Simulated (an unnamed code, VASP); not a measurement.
**Two plane-wave programs on Cu3BPd3**

Contents of POSCAR:

```
Cu3BPd3
1.0
    0.0000000000      5.5680000000      5.5680000000
    5.5680000000      0.0000000000      5.5680000000
    5.5680000000      5.5680000000      0.0000000000
Cu B Pd
12 4 12
Direct
    0.8323536958      0.8323536958      0.8323536958
    0.7470610873      0.4176463042      0.4176463042
    0.8323536958      0.8323536958      0.5029389127
    0.4176463042      0.7470610873      0.4176463042
    0.5029389127      0.8323536958      0.8323536958
    0.4176463042      0.4176463042      0.4176463042
    0.8323536958      0.5029389127      0.8323536958
    0.4176463042      0.4176463042      0.7470610873
    0.6250000000      0.6250000000      0.6250000000
    0.1250000000      0.6250000000      0.6250000000
    0.6250000000      0.6250000000      0.1250000000
    0.6250000000      0.1250000000      0.6250000000
    0.1250000000      0.1250000000      0.1250000000
    0.6250000000      0.1250000000      0.1250000000
    0.1250000000      0.1250000000      0.6250000000
    0.1250000000      0.6250000000      0.1250000000
    0.4464318083      0.0535681917      0.0535681917
    0.8035681917      0.1964318083      0.8035681917
    0.0535681917      0.4464318083      0.4464318083
    0.1964318083      0.8035681917      0.1964318083
    0.0535681917      0.4464318083      0.0535681917
    0.8035681917      0.8035681917      0.1964318083
    0.4464318083      0.0535681917      0.4464318083
    0.1964318083      0.1964318083      0.8035681917
    0.8035681917      0.1964318083      0.1964318083
    0.0535681917      0.0535681917      0.4464318083
    0.1964318083      0.8035681917      0.8035681917
    0.4464318083      0.4464318083      0.0535681917
```

Contents of INCAR.step1:

```
SYSTEM = Cu3BPd3
PREC     = Accurate       ! precision mode
ENCUT    = 520            ! plane-wave cutoff, eV
ISMEAR   = -1             ! smearing method
SIGMA    = 0.05           ! smearing width, eV
LREAL    = Auto         
LASPH    = .True.         ! aspherical terms in the spheres
NELM     = 60             ! most SCF steps
NBANDS   = 152            ! bands
GGA      = PE             ! functional
ALGO     = Normal         ! electronic algorithm
EDIFF    = 1E-4           ! SCF threshold, eV
LWAVE    = .True.         ! write WAVECAR
LCHARG   = .False.        ! write CHGCAR
LUSENCCL = .False.
```

The input INCAR.step2:

```
SYSTEM = Cu3BPd3
PREC     = Accurate       ! precision mode
ENCUT    = 520            ! plane-wave cutoff, eV
EDIFF    = 1E-8           ! SCF threshold, eV
ISMEAR   = -1             ! smearing method
SIGMA    = 0.05           ! smearing width, eV
LREAL    = Auto         
LASPH    = .True.         ! aspherical terms in the spheres
NELM     = 60             ! most SCF steps
ALGO     = Normal         ! electronic algorithm
ISIF     = 2              ! what is computed and relaxed
LWAVE    = .False.        ! write WAVECAR
LCHARG   = .False.        ! write CHGCAR
METAGGA  = R2SCAN         ! meta-GGA
LMIXTAU  = .True.       
LEFG     = .True.       
NBANDS   = 152            ! bands
ISTART   = 1            
LUSENCCL = .False.
```

KPOINTS

```
Automatic mesh
0
Gamma
  5 5 5
  0 0 0
```

Input for the unnamed code:

```yaml
crystal:
  lattice:
    - [0.0, 5.568, 5.568]
    - [5.568, 0.0, 5.568]
    - [5.568, 5.568, 0.0]
  atoms:
    - { symbol: Cu, position: [0.8323536958, 0.8323536958, 0.8323536958] }
    - { symbol: Cu, position: [0.7470610873, 0.4176463042, 0.4176463042] }
    - { symbol: Cu, position: [0.8323536958, 0.8323536958, 0.5029389127] }
    - { symbol: Cu, position: [0.4176463042, 0.7470610873, 0.4176463042] }
    - { symbol: Cu, position: [0.5029389127, 0.8323536958, 0.8323536958] }
    - { symbol: Cu, position: [0.4176463042, 0.4176463042, 0.4176463042] }
    - { symbol: Cu, position: [0.8323536958, 0.5029389127, 0.8323536958] }
    - { symbol: Cu, position: [0.4176463042, 0.4176463042, 0.7470610873] }
    - { symbol: Cu, position: [0.625, 0.625, 0.625] }
    - { symbol: Cu, position: [0.125, 0.625, 0.625] }
    - { symbol: Cu, position: [0.625, 0.625, 0.125] }
    - { symbol: Cu, position: [0.625, 0.125, 0.625] }
    - { symbol: B, position: [0.125, 0.125, 0.125] }
    - { symbol: B, position: [0.625, 0.125, 0.125] }
    - { symbol: B, position: [0.125, 0.125, 0.625] }
    - { symbol: B, position: [0.125, 0.625, 0.125] }
    - { symbol: Pd, position: [0.4464318083, 0.0535681917, 0.0535681917] }
    - { symbol: Pd, position: [0.8035681917, 0.1964318083, 0.8035681917] }
    - { symbol: Pd, position: [0.0535681917, 0.4464318083, 0.4464318083] }
    - { symbol: Pd, position: [0.1964318083, 0.8035681917, 0.1964318083] }
    - { symbol: Pd, position: [0.0535681917, 0.4464318083, 0.0535681917] }
    - { symbol: Pd, position: [0.8035681917, 0.8035681917, 0.1964318083] }
    - { symbol: Pd, position: [0.4464318083, 0.0535681917, 0.4464318083] }
    - { symbol: Pd, position: [0.1964318083, 0.1964318083, 0.8035681917] }
    - { symbol: Pd, position: [0.8035681917, 0.1964318083, 0.1964318083] }
    - { symbol: Pd, position: [0.0535681917, 0.0535681917, 0.4464318083] }
    - { symbol: Pd, position: [0.1964318083, 0.8035681917, 0.8035681917] }
    - { symbol: Pd, position: [0.4464318083, 0.4464318083, 0.0535681917] }
kpoints:
  mp_grid: { grid: [5, 5, 5] }
scf:
  occupations: { method: fermi_dirac, width: 0.05 }
hamiltonian:
  xc: r2scan
  pseudopotentials: { kind: paw }
output:
  forces: true
  stress: true
  populations: true
  efg:
    quadrupole_moments_barn: { Cu: -0.22, B: 0.04059, Pd: 0.66 }
    contact_densities: true
```

Alike in both runs: task electric field gradients; functional r2SCAN; k mesh 5 × 5 × 5; occupations fermi-dirac, width 0.05 eV; no spin polarisation.

|  | VASP | unnamed code |
| --- | --- | --- |
| version | VASP 6.6.1 | unnamed code |
| potentials or method | VASP PAW PBE potentials, release 64 (Cu, B, Pd) | plane-wave PAW, scalar-relativistic |
| plane-wave cutoff (eV) | 520 | 500 |
| valence electrons in the cell | 264 | 456 |

VASP gave:

* pressure (GPa): 0.7
* rms of the force components (eV/Å): 0.039
* size of Vzz on the site where it differs most (V/Å²): 29.1

Question: Estimate the unnamed code's values.

Answer: Pressure (GPa): 0.0; rms of the force components (eV/Å): 0.042; size of Vzz on the site where it differs most (V/Å²): 22.9.

VASP's potentials were made for PBE, not for r2SCAN. Atom by atom the forces differ by 0.008 eV/Å (rms over components). VASP's potentials hold 264 valence electrons a cell and the unnamed code's 456, so a difference there can come from the potentials and not from the codes.

Run times:

|  | unnamed code | VASP |
| --- | --- | --- |
| wall time | 178 s | not given |
| run on | 2 threads | 1 MPI rank |
| processor | Intel Xeon at 2.5 GHz (Skylake/Cascade Lake) | Intel Xeon 8481C |
| GPUs | none | 1 NVIDIA H100 GPU |
| launch command | `dft run input.yaml --threads 2 --pin off --max-ram 5120MiB --backend cpu --events-out ev --progress --plain --runs-dir out` | `mpirun -np 1 vasp_std > vasp.out` |

Each time is that of a single run on a host shared with other jobs, which can slow it. A run may also have computed things that aren't shown. The unnamed code was a development build.
